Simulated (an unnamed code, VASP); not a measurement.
# InGaN2: VASP beside the unnamed code

Contents of INCAR:

```
SYSTEM = InGaN2
PREC = Accurate ; ENCUT = 600
EDIFF = 1E-6 ; ISMEAR = 0
SIGMA = 0.1 ; LREAL = .False.
LASPH = .True. ; NELM = 120
ALGO = Normal ; ISIF = 2
LWAVE = .False. ; LCHARG = .False.
GGA = PS ; NBANDS = 26
GGA_COMPAT = .False.
```

The input KPOINTS:

```
regular mesh
0
Gamma
  6 6 4
  0 0 0
```

Contents of POSCAR:

```
InGaN2
1.0
    3.3992882054      0.0000000000      0.0000000000
   -1.6996441027      2.9438699407      0.0000000000
    0.0000000000      0.0000000000      5.5516130000
In Ga N
1 1 2
Direct
    0.0000000000      0.0000000000      0.9984020000
    0.6666666700      0.3333333300      0.4953560000
    0.6666666700      0.3333333300      0.1456170000
    0.0000000000      0.0000000000      0.6022240000
```

Input for the unnamed code:

```yaml
crystal:
  lattice:
    - [3.3992882054, 0.0, 0.0]
    - [-1.6996441027, 2.9438699407, 0.0]
    - [0.0, 0.0, 5.551613]
  atoms:
    - { symbol: In, position: [0.0, 0.0, 0.998402] }
    - { symbol: Ga, position: [0.66666667, 0.33333333, 0.495356] }
    - { symbol: "N", position: [0.66666667, 0.33333333, 0.145617] }
    - { symbol: "N", position: [0.0, 0.0, 0.602224] }
basis:
  ecutwfc: 420
kpoints:
  mp_grid: { grid: [6, 6, 4] }
hamiltonian:
  xc: pbesol
scf:
  occupations: { method: gaussian, width: 0.1 }
output:
  forces: true
  stress: true
  eigenvalues: true
```

Alike in both runs: task single point; functional PBEsol; k mesh 6 × 6 × 4; occupations gaussian, width 0.1 eV; no spin polarisation.

|  | VASP | unnamed code |
| --- | --- | --- |
| version | VASP 6.6.1 | unnamed code |
| potentials or method | VASP PAW PBE potentials, release 64 (In_d, Ga_d, N) | scalar-relativistic, plane waves, PAW |
| plane-wave cutoff (eV) | 600 | 420 |
| valence electrons in the cell | 36 | 36 |

|  | VASP | unnamed code | unnamed code less VASP |
| --- | --- | --- | --- |
| gap on the k mesh at the Fermi level (eV) | 0.18 | 0.18 | +0.006 |
| least direct gap on the mesh (eV) | 0.18 | 0.18 | +0.006 |
| pressure (GPa) | -5.3 | -5.2 | +0.04 |
| traceless stress, the component that is largest in VASP (GPa) | 0.18 | 0.23 | +0.054 |
| rms of the force components (eV/Å) | 0.016 | 0.023 | +0.0075 |

VASP's potentials were made for PBE, not for PBEsol. Atom by atom the forces differ by 0.011 eV/Å (rms over components).

How long it took:

|  | VASP | unnamed code |
| --- | --- | --- |
| wall time | not given | 1.8 s |
| run on | 1 core | 2 threads |
| processor | Intel Xeon 8259CL | Arm Neoverse V1 |
| launch command | `mpirun -np 1 vasp_std > vasp.out` | `dft run input.yaml --threads 2 --pin off --max-ram 5120MiB --backend cpu --events-out ev --progress --plain --runs-dir out` |

Each time is that of a single run on a shared host, so it is rough. A run may also have computed things that aren't shown. The unnamed code was a development build. These times show the scale of the cost.
